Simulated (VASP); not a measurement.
# Sn2C3 (P-3m1) in VASP: notebook

Sn2C3 is run at these levels: PBE; tasks: single point.

Everything below comes from runs of VASP 6.6.1. Logs are shortened: lines on timing, memory, paths and dates and some standing lists are left out, and cuts for length are marked.

## Step 1: The cell of the first run

It takes space group P-3m1 (No. 164, trigonal). Conventional cell: a = 3.588 Å, b = 3.588 Å, c = 6.471 Å, α = 90.00°, β = 90.00°, γ = 120.00°. Sn (site symmetry 3m) has 7 C at 2.20 to 2.70 Å within 2.9 Å. C (site symmetry 3m) has 4 Sn at 2.20 to 2.70 Å and 3 C at 2.86 Å within 2.9 Å. Within 3.4 Å of C (site symmetry -3m) lie 6 Sn at 2.57 Å and 6 C at 3.06 Å.

The cell was generated, and may not be a known phase.

## Step 2: Single point, PBE

Contents of INCAR:

```
ALGO = Normal
EDIFF = 1E-6
ENCUT = 600
GGA = PE
GGA_COMPAT = False
ISIF = 2
ISMEAR = 0
LASPH = True
LCHARG = False
LREAL = False
LWAVE = False
NBANDS = 28
NELM = 120
PREC = Accurate
SIGMA = 0.2
```

Contents of KPOINTS:

```
k-points
0
Gamma
  5 5 3
```

Contents of POSCAR:

```
Sn2C3
1.0
    3.5878755948      0.0000000027      0.0000000000
   -1.7939377997      3.1071914094      0.0000000000
    0.0000000000      0.0000000000      6.4705240393
Sn C
2 3
Direct
    0.6666666667      0.3333333333      0.7651365548
    0.3333333333      0.6666666667      0.2348634452
    0.6666666667      0.3333333333      0.3476916805
    0.3333333333      0.6666666667      0.6523083195
    0.0000000000      0.0000000000      0.0000000000
```

Potentials or basis: VASP PAW PBE potentials, release 64 (Sn_d, C).

Command:

```
> cat potpaw_PBE.64/Sn_d/POTCAR potpaw_PBE.64/C/POTCAR > POTCAR
> mpirun -np 1 vasp_std > vasp.out
```

OUTCAR:

```text
EDIFF = 1E-6
   ENCUT = 600
   GGA = PE
   ISIF = 2
   ISMEAR = 0
   LASPH = True
   LREAL = False
   NELM = 120
   PREC = Accurate

 ion  position               nearest neighbor table
   1  0.667  0.333  0.765-   4 2.20   4 2.20   4 2.20   5 2.57   5 2.57   5 2.57   3 2.70   2 3.68
                             2 3.68   2 3.68
   2  0.333  0.667  0.235-   3 2.20   3 2.20   3 2.20   5 2.57   5 2.57   5 2.57   4 2.70   1 3.68
                             1 3.68   1 3.68
   3  0.667  0.333  0.348-   2 2.20   2 2.20   2 2.20   1 2.70
   4  0.333  0.667  0.652-   1 2.20   1 2.20   1 2.20   2 2.70
   5  0.000  0.000  0.000-   1 2.57   2 2.57   1 2.57   2 2.57   1 2.57   2 2.57

  LATTYP: Found a hexagonal cell.
 ALAT       =     3.5878755948
 C/A-ratio  =     1.8034415822

  Lattice vectors:

 A1 = (   3.5878755948,   0.0000000027,   0.0000000000)
 A2 = (  -1.7939377997,   3.1071914094,   0.0000000000)
 A3 = (   0.0000000000,   0.0000000000,   6.4705240393)

Analysis of symmetry for initial positions (statically):
=====================================================================
 Subroutine PRICEL returns:
 Original cell was already a primitive cell.

 Routine SETGRP: Setting up the symmetry group for a
 hexagonal supercell.

 Subroutine GETGRP returns: Found 12 space group operations
 (whereof 12 operations were pure point group operations)
 out of a pool of 24 trial point group operations.

The static configuration has the point symmetry D_3d.

Analysis of symmetry for dynamics (positions and initial velocities):
=====================================================================
 Subroutine PRICEL returns:
 Original cell was already a primitive cell.

 Routine SETGRP: Setting up the symmetry group for a
 hexagonal supercell.

 Subroutine GETGRP returns: Found 12 space group operations
 (whereof 12 operations were pure point group operations)
 out of a pool of 24 trial point group operations.

The dynamic configuration has the point symmetry D_3d.

 Subroutine INISYM returns: Found 12 space group operations
 (whereof 12 operations are pure point group operations),
 and found     1 'primitive' translations

----------------------------------------------------------------------------------------

                                     Primitive cell

  volume of cell :      72.1348

  direct lattice vectors                    reciprocal lattice vectors
     3.587875595  0.000000003  0.000000000     0.278716464  0.160917026  0.000000000
    -1.793937800  3.107191409  0.000000000    -0.000000000  0.321834051  0.000000000
     0.000000000  0.000000000  6.470524039     0.000000000  0.000000000  0.154546988

  length of vectors
     3.587875595  3.587875595  6.470524039     0.321834051  0.321834051  0.154546988

  position of ions in fractional coordinates (direct lattice)
     0.666666667  0.333333333  0.765136555
     0.333333333  0.666666667  0.234863445
     0.666666667  0.333333333  0.347691680
     0.333333333  0.666666667  0.652308320
     0.000000000  0.000000000  0.000000000

  ion indices of the primitive-cell ions
   primitive index   ion index
                 1           1
                 2           2
                 3           3
                 4           4
                 5           5

----------------------------------------------------------------------------------------

 KPOINTS: k-points

Automatic generation of k-mesh.
 Grid dimensions read from file:
 generate k-points for:    5    5    3

 Generating k-lattice:

  Cartesian coordinates                     Fractional coordinates (reciprocal lattice)
     0.055743293  0.032183405  0.000000000     0.200000000  0.000000000  0.000000000
    -0.000000000  0.064366810  0.000000000     0.000000000  0.200000000  0.000000000
     0.000000000  0.000000000  0.051515663     0.000000000  0.000000000  0.333333333

  Length of vectors
     0.064366810  0.064366810  0.051515663

  Shift w.r.t. Gamma in fractional coordinates (k-lattice)
     0.000000000  0.000000000  0.000000000

 Subroutine IBZKPT returns following result:
 ===========================================

 Found     12 irreducible k-points:

 Following reciprocal coordinates:
            Coordinates               Weight
  0.000000  0.000000  0.000000      1.000000
  0.200000  0.000000  0.000000      6.000000
  0.400000  0.000000  0.000000      6.000000
  0.200000  0.200000  0.000000      6.000000
  0.400000  0.200000  0.000000      6.000000
  0.000000  0.000000  0.333333      2.000000
  0.200000  0.000000  0.333333      6.000000
  0.000000  0.200000  0.333333      6.000000
  0.400000  0.000000  0.333333      6.000000
  0.000000  0.400000  0.333333      6.000000
  0.200000  0.200000  0.333333     12.000000
  0.400000  0.200000  0.333333     12.000000
   k-points           NKPTS =     12   k-points in BZ     NKDIM =     12   number of bands    NBANDS=     28
   number of dos      NEDOS =    301   number of ions     NIONS =      5
   total plane-waves  NPLWV =  48600
   dimension x,y,z NGX =    30 NGY =   30 NGZ =   54
   dimension x,y,z NGXF=    60 NGYF=   60 NGZF=  108
   ions per type =               2   3
   NGX,Y,Z   is equivalent  to a cutoff of  13.90, 13.90, 13.87 a.u.
   NGXF,Y,Z  is equivalent  to a cutoff of  27.80, 27.80, 27.75 a.u.
 SYSTEM =  unknown system
   PREC   = accura    normal or accurate (medium, high low for compatibility)
   ISTART =      0    job   : 0-new  1-cont  2-samecut
   ICHARG =      2    charge: 1-file 2-atom 10-const
   ISPIN  =      1    spin polarized calculation?
   LNONCOLLINEAR =      F non collinear calculations
   LSORBIT =      F    spin-orbit coupling
   LASPH  =      T    aspherical Exc in radial PAW
   ENCUT  =  600.0 eV  44.10 Ry    6.64 a.u.   7.17  7.17 12.92*2*pi/ulx,y,z
   NELM   =    120;   NELMIN=  2; NELMDL= -5     # of ELM steps
   EDIFF  = 0.1E-05   stopping-criterion for ELM
   LREAL  =      F    real-space projection
[... 7 lines left out ...]
   TEBEG  =    0.0;   TEEND  =   0.0 temperature during run
   PSTRESS=    0.0 pullay stress
   NELECT =      40.0000    total number of electrons
   NUPDOWN=      -1.0000    fix difference up-down
   EMIN   =  10.00;   EMAX   =-10.00  energy-range for DOS
   EFERMI =   0.00;   METHOD = LEGACY
   ISMEAR =     0;   SIGMA  =   0.20  broadening in eV -4-tet -1-fermi 0-gaus
   EFERMI_NEDOS =   21; number of points for ismear=-14 and -15
   IALGO  =     38    algorithm
   IMIX   =      4    mixing-type and parameters
     AMIX     =   0.40;   BMIX     =  1.00
     AMIX_MAG =   1.60;   BMIX_MAG =  1.00
  volume/ion in A,a.u.               =      14.43        97.36
  Fermi-wavevector in a.u.,A,eV,Ry     =   1.344972  2.541628 24.612251  1.808949
  Thomas-Fermi vector in A             =   2.472922
   LORBIT       =      0    0 simple, 1 ext, 2 COOP (PROOUT), +10 PAW based schemes
   GGA     = PE    functional components
   LHFCALC =     F    Hartree Fock is set to
   AEXX    =    0.0000 exact exchange contribution
   IVDW    =     0    specifies the selected vdW correction
   LEPSILON=     F    determine dielectric tensor
   LRPA    =     F    only Hartree local field effects (RPA)
 non-spin polarized calculation
 Gauss-broadening in eV      SIGMA  =   0.20
  energy-cutoff  :      600.00
  volume of cell :       72.13
 maximum number of plane-waves:      2418
 NGX is ok and might be reduce to    30

 number of electron      40.0000003 magnetization

 Free energy of the ion-electron system (eV)
  ---------------------------------------------------
  ext. energy  EPLUGINS =         0.00000000
  ---------------------------------------------------
  free energy    TOTEN  =       -25.06124008 eV

  energy without entropy =      -25.02153310  energy(sigma->0) =      -25.04138659

 E-fermi :   7.6175     XC(G=0): -11.1110

 val. band max:        7.4892393951   @ k =   0.0000   0.0000   0.0000
 cond. band min:       7.6563785676   @ k =   0.4000   0.0000   0.0000
 fundamental gap:      0.1671391725
 Fermi energy:         7.6174581829

 k-point     1 :       0.0000    0.0000    0.0000
  band No.  band energies     occupation
      1     -13.5473      2.00000
      2     -13.5410      2.00000
      3     -13.4890      2.00000
      4     -13.4890      2.00000
      5     -13.4841      2.00000
      6     -13.4841      2.00000
[... 20 lines left out ...]
     27      13.8743      0.00000
     28      14.1828      0.00000

 k-point     2 :       0.2000    0.0000    0.0000
  band No.  band energies     occupation
      1     -13.5485      2.00000
      2     -13.5265      2.00000
      3     -13.4972      2.00000
      4     -13.4896      2.00000
      5     -13.4780      2.00000
      6     -13.4584      2.00000
[... 20 lines left out ...]
     27      14.4580      0.00000
     28      14.5908      0.00000

 k-point     3 :       0.4000    0.0000    0.0000
  band No.  band energies     occupation
      1     -13.5924      2.00000
      2     -13.5482      2.00000
      3     -13.4924      2.00000
      4     -13.4821      2.00000
      5     -13.4653      2.00000
      6     -13.4337      2.00000
[... 20 lines left out ...]
     27      16.0896      0.00000
     28      16.3687      0.00000

 k-point     4 :       0.2000    0.2000    0.0000
  band No.  band energies     occupation
      1     -13.5469      2.00000
      2     -13.5416      2.00000
      3     -13.4955      2.00000
      4     -13.4824      2.00000
      5     -13.4752      2.00000
      6     -13.4445      2.00000
[... 206 lines left out ...]
     27      16.2310      0.00000
     28      16.3188      0.00000

 k-point    11 :       0.2000    0.2000    0.3333
  band No.  band energies     occupation
      1     -13.5583      2.00000
      2     -13.5282      2.00000
      3     -13.4965      2.00000
      4     -13.4889      2.00000
      5     -13.4635      2.00000
      6     -13.4514      2.00000
[... 20 lines left out ...]
     27      15.1661      0.00000
     28      15.6434      0.00000

 k-point    12 :       0.4000    0.2000    0.3333
  band No.  band energies     occupation
      1     -13.5602      2.00000
      2     -13.5445      2.00000
      3     -13.4960      2.00000
      4     -13.4823      2.00000
      5     -13.4572      2.00000
      6     -13.4405      2.00000
[... 20 lines left out ...]
     27      16.3702      0.00000
     28      16.4126      0.00000

------------------------ aborting loop because EDIFF is reached ----------------------------------------

  FORCE on cell =-STRESS in cart. coord.  units (eV):
  Direction    XX          YY          ZZ          XY          YZ          ZX
  --------------------------------------------------------------------------------------
  -------------------------------------------------------------------------------------
  Total       -0.3532518     -0.3532518     -0.0638795     -0.0000000      0.0000000     -0.0000000
  in kB       -7.8460325     -7.8460325     -1.4188195     -0.0000000      0.0000000     -0.0000000
  external PRESSURE =      -5.7036282 kB  Pullay stress =       0.0000000 kB

 VOLUME and BASIS-vectors are now :
 -----------------------------------------------------------------------------
  energy-cutoff  :      600.00
  volume of cell :       72.13
      direct lattice vectors                 reciprocal lattice vectors
     3.587875595  0.000000003  0.000000000     0.278716464  0.160917026  0.000000000
    -1.793937800  3.107191409  0.000000000    -0.000000000  0.321834051  0.000000000
     0.000000000  0.000000000  6.470524039     0.000000000  0.000000000  0.154546988

 POSITION                                       TOTAL-FORCE (eV/Angst)
 -----------------------------------------------------------------------------------
      1.79394      1.03573      4.95083        -0.000000      0.000000      0.004811
     -0.00000      2.07146      1.51969         0.000000      0.000000     -0.004811
      1.79394      1.03573      2.24975         0.000000      0.000000     -0.004798
     -0.00000      2.07146      4.22078        -0.000000      0.000000      0.004798
      0.00000      0.00000      0.00000        -0.000000      0.000000     -0.000000
 -----------------------------------------------------------------------------------
    total drift:                                0.000000     -0.000000      0.000000

  FREE ENERGIE OF THE ION-ELECTRON SYSTEM (eV)
  ---------------------------------------------------
  free  energy   TOTEN  =       -25.0612400839 eV

  energy  without entropy=      -25.0215331012  energy(sigma->0) =      -25.04138659
```

It took 49 s on 1 thread of Intel Xeon 8481C, shared host; peak memory 0.21 GiB.

Results:

- Free energy: -25.0612 eV
- Pressure: -0.6 GPa
- Largest force: 0.005 eV/Å
- Band gap on the k mesh: zero (bands 20 and 21 overlap by 1.15 eV)

Forces on the atoms (eV/Å):
```
Sn   0.000  0.000  0.005
Sn   0.000  0.000 -0.005
C    0.000  0.000 -0.005
C    0.000  0.000  0.005
C    0.000  0.000  0.000
```

Caveat: the k points lie up to 0.40 Å⁻¹ apart, too coarse for converged energies and pressures of a metal; spin-orbit coupling is left out, which moves the levels of the heavy elements.

## Step 3: Single point, PBE

This run uses another cell than the first one, of 15.54 Å³/atom.

Contents of INCAR:

```
SYSTEM = Sn2C3
PREC     = Accurate       ! precision mode
ENCUT    = 600            ! plane-wave cutoff, eV
EDIFF    = 1E-6           ! SCF threshold, eV
ISMEAR   = 0              ! smearing method
SIGMA    = 0.2            ! smearing width, eV
LREAL    = .False.        ! projectors in reciprocal space
LASPH    = .True.         ! aspherical terms in the spheres
NELM     = 120            ! most SCF steps
ALGO     = Normal         ! electronic algorithm
ISIF     = 2              ! what is computed and relaxed
LWAVE    = .False.        ! write WAVECAR
LCHARG   = .False.        ! write CHGCAR
GGA      = PE             ! functional
NBANDS   = 28             ! bands
GGA_COMPAT= .False.
```

Contents of KPOINTS:

```
Automatic mesh
0
Gamma
  5 5 2
  0 0 0
```

Contents of POSCAR:

```
Sn2C3
1.0
    3.3204537633      0.0000000000      0.0000000000
   -1.6602268816      2.8755973111      0.0000000000
    0.0000000000      0.0000000000      8.1377748513
Sn C
2 3
Direct
    0.3333333333      0.6666666667      0.8298882194
    0.6666666667      0.3333333333      0.1701117806
    0.5000000000      0.0000000000      0.5000000000
    0.0000000000      0.5000000000      0.5000000000
    0.5000000000      0.5000000000      0.5000000000
```

Potentials or basis: VASP PAW PBE potentials, release 64 (Sn_d, C).

Command:

```
> cat potpaw_PBE.64/Sn_d/POTCAR potpaw_PBE.64/C/POTCAR > POTCAR
> mpirun -np 1 vasp_std > vasp.out
```

Wall time 34 s (1 thread of Intel Xeon 8481C, shared host); peak memory 0.22 GiB.

The run converged. Its results:

| Property | Result |
| --- | --- |
| Free energy | -26.2741 eV |
| Pressure | -0.3 GPa |
| Largest force | 0.075 eV/Å |
| Band gap on the k mesh | zero (bands 20 and 21 overlap by 1.04 eV) |

Forces on the atoms (eV/Å):
```
Sn   0.000  0.000  0.075
Sn   0.000  0.000 -0.075
C    0.000  0.000  0.000
C    0.000  0.000  0.000
C    0.000  0.000  0.000
```

Stress tensor (GPa, compression positive):
```
-0.18  0.00  0.00
 0.00 -0.18  0.00
 0.00  0.00 -0.58
```

Levels at points of the mesh, in eV from the Fermi level:
| k point | band 16 | band 17 | band 18 | band 19 | band 20 | band 21 | band 22 | band 23 | band 24 | band 25 |
| --- | --- | --- | --- | --- | --- | --- | --- | --- | --- | --- |
| (0.00, 0.00, 0.00) | -4.85 | -4.85 | -2.57 | -2.57 | -2.57 | 3.17 | 3.17 | 4.70 | 6.80 | 6.80 |
| (0.00, 0.00, 0.50) | -4.85 | -4.85 | -2.57 | -2.57 | -0.40 | 2.43 | 3.14 | 3.14 | 7.11 | 7.11 |

Caveat: the k points lie up to 0.44 Å⁻¹ apart, too coarse for converged energies and pressures of a metal; spin-orbit coupling is left out, which moves the levels of the heavy elements.

[end of part 1 of 2]

The gap in the log of VASP goes by the Fermi energy; the results here count the filled bands.